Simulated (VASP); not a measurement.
AlCo3, 4 atoms in the cell. The typed cell holds 4 atoms: a = 3.531 Å, b = 3.601 Å, c = 3.620 Å, α = 89.60°, β = 90.41°, γ = 88.86°. 

- Program: VASP 6.6.1
- Task: single point
- Functional: PBEsol
- Potentials or basis: VASP PAW PBE potentials, release 64 (Al, Co)
- Cutoff: 520 eV
- k mesh: 2 × 2 × 2
- Occupations: gaussian, width 0.1 eV
- Spin: collinear spin, ferromagnetic start
- Starting moments: [0.0, 1.39, 1.45, 1.55] μB
- Dipole correction: no
- Further INCAR settings: ALGO = Fast; EDIFF = 1e-06; NBANDS = 27

Potentials or basis: VASP PAW PBE potentials, release 64 (Al, Co).

Launch:

```sh
$ cat potpaw_PBE.64/Al/POTCAR potpaw_PBE.64/Co/POTCAR > POTCAR
$ mpirun -np 1 vasp_std > vasp.out
```

Hardware: 1 thread of AMD EPYC 9R45 96-Core Processor (Zen 5), on a shared host.

How long does it take, and how much memory?

Wall time 16 s on 1 thread of AMD EPYC 9R45 96-Core Processor (Zen 5), on a shared host, peak memory 0.14 GiB. Counts: scf iterations 18, k points 8.
